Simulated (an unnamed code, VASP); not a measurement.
**One calculation of S, two programs**

```
S
1.0
     4.56264    0.00000    0.00000
    -2.28132    3.95136    0.00000
     0.00000    0.00000    2.82884
S
3
Direct
  0.00000 0.00000 0.00000
  0.33333 0.66667 0.50000
  0.66667 0.33333 0.50000
```

Alike in both runs: task relaxation of cell and atoms; functional PBE; k mesh 8 × 8 × 11; occupations fermi-dirac, width 0.1 eV; no spin polarisation.

|  | VASP | unnamed code |
| --- | --- | --- |
| version | VASP 6.6.1 | unnamed code |
| potentials or method | VASP PAW PBE potentials, release 64 (S) | PAW with the unnamed code's default frozen-core files, scalar-relativistic |
| plane-wave cutoff (eV) | 600 | 420 |
| valence electrons in the cell | 18 | 18 |

The unnamed code gave:

* relaxed volume (Å³/atom): 28.25
* relaxed length of the cell vector where the two differ most in proportion (Å): 6.771

Q: Estimate VASP's values.

A: Relaxed volume (Å³/atom): 27.06; relaxed length of the cell vector where the two differ most in proportion (Å): 6.631.

Noted on VASP's run: the volume moved by over 15 %.

Time and hardware:

- unnamed code: 72 s of wall time on 1 thread of an Arm Neoverse V1, started by `dft run input.yaml --threads 1 --pin off --max-ram 3072MiB --backend cpu --events-out ev --progress --plain --runs-dir out`.

Each time is that of a single run on a host shared with other jobs, which can slow it. The unnamed code's time covers its whole relaxation, of 25 steps. The unnamed code was a development build.
